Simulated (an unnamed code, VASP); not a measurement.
Given: the input of a run of VASP 6.6.1 on Zn.

The input POSCAR:

```
Zn
1.0
    0.0000000000      1.9906312808      1.9906312808
    1.9906312808      0.0000000000      1.9906312808
    1.9906312808      1.9906312808      0.0000000000
Zn
1
Direct
    0.0000000000      0.0000000000      0.0000000000
```

Contents of INCAR.step1:

```
SYSTEM = Zn
PREC = Accurate ; ENCUT = 520
EDIFF = 1E-5 ; ISMEAR = -1
SIGMA = 0.05 ; LREAL = .FALSE.
LASPH = .TRUE. ; NELM = 60
ALGO = Normal ; ISIF = 2
LWAVE = .TRUE. ; NBANDS = 12
GGA = PE
```

Contents of INCAR.step2:

```
SYSTEM = Zn
PREC = Accurate ; ENCUT = 520
EDIFF = 1E-6 ; ISMEAR = -1
SIGMA = 0.05 ; LREAL = .FALSE.
LASPH = .TRUE. ; NELM = 60
ALGO = Normal ; ISIF = 2
LWAVE = .FALSE. ; LCHARG = .TRUE.
GGA = PE ; LHFCALC = .TRUE.
HFSCREEN = 0.2079 ; PRECFOCK = Normal
LELF = .TRUE. ; LVHAR = .TRUE.
NBANDS = 12 ; ISTART = 1
```

The input KPOINTS:

```
Automatic mesh
0
G
  8 8 8
  0 0 0
```

Potentials or basis: VASP PAW PBE potentials, release 64 (Zn).

Launch:

```sh
$ cat potpaw_PBE.64/Zn/POTCAR > POTCAR
$ cp INCAR.step1 INCAR
$ mpirun -np 1 vasp_std > vasp.out
$ cp INCAR.step2 INCAR
$ mpirun -np 1 vasp_std > vasp.out
```

Question: Translate it to the unnamed code. Potentials there: unnamed-code PAW.

Answer: As run (the cutoff follows the program's own potentials):

Contents of input:

```
crystal:
  lattice:
    - [0.0, 1.9906312808, 1.9906312808]
    - [1.9906312808, 0.0, 1.9906312808]
    - [1.9906312808, 1.9906312808, 0.0]
  atoms:
    - { symbol: Zn, position: [0.0, 0.0, 0.0] }
hamiltonian:
  xc: hse06
  pseudopotentials: { kind: paw }
kpoints:
  mp_grid: { grid: [8, 8, 8] }
scf:
  occupations: { method: fermi_dirac, width: 0.05 }
output:
  forces: true
  stress: true
  eigenvalues: true
```

Both were run:

|  | VASP | unnamed code | unnamed code less VASP |
| --- | --- | --- | --- |
| gap on the k mesh at the Fermi level (eV) | none | none | - |
| pressure (GPa) | -2.1 | -2.1 | +0.03 |

A gap of «none» marks a metal or a gap that the smearing closes.

Run times:

|  | VASP | unnamed code |
| --- | --- | --- |
| wall time | not given | 35 s |
| run on | 1 core | 2 threads |
| processor | AMD EPYC 9R45 (Zen 5) | AMD EPYC 7R13 (Zen 3) |
| GPUs | none | 1 NVIDIA H100 GPU |
| launch command | `mpirun -np 1 vasp_std > vasp.out` | not recorded |

Each time is that of a single run on a host shared with other jobs, which can slow it. A run may also have computed things that aren't shown. The unnamed code was a development build.
